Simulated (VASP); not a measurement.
A run of VASP 6.6.1 is set up as follows.

The input INCAR:

```
  ALGO = All
  EDIFF = 1E-6
  ENCUT = 1000
  GGA = PE
  GGA_COMPAT = F
  ISEARCH = 1
  ISIF = 2
  ISMEAR = 0
  KPAR = 4
  LASPH = T
  LCHARG = F
  LMAXMIX = 6
  LREAL = F
  LWAVE = F
  NBANDS = 16
  NELM = 300
  PREC = Accurate
  SIGMA = 0.1
```

File KPOINTS:

```
k-points
0
Gamma
  14 14 14
```

Contents of POSCAR:

```
LiNd
1.0
    0.0000000000      3.3602433036      3.3602433036
    3.3602433036      0.0000000000      3.3602433036
    3.3602433036      3.3602433036      0.0000000000
Li Nd
1 1
Direct
    0.2500000000      0.2500000000      0.2500000000
    0.0000000000      0.0000000000      0.0000000000
```

Potentials or basis: VASP PAW PBE potentials, release 64 (Li_sv, Nd).

Launch:

```console
$ cat potpaw_PBE.64/Li_sv/POTCAR potpaw_PBE.64/Nd/POTCAR > POTCAR
$ mpirun -np 4 vasp_std > vasp.out
```

Task: Predict the pressure.

Result: 0.4 GPa.

Task: What does it give for the band gap on the k mesh?

Result: Zero (an odd number of electrons rules out a gap without spin polarisation).

Caveat: spin-orbit coupling is left out, which moves the levels of the heavy elements; semilocal functionals describe open f shells poorly, which spoils levels, moments and volumes. Spin polarisation is off, so any magnetic state and its effect on volume and gap are missing.

Time and hardware: the PBE single point behind this (2 atoms in its input) took 16 min of wall time on 4 MPI ranks of Intel Xeon Platinum 8259CL (Skylake/Cascade Lake). The host was shared, so the time is rough.
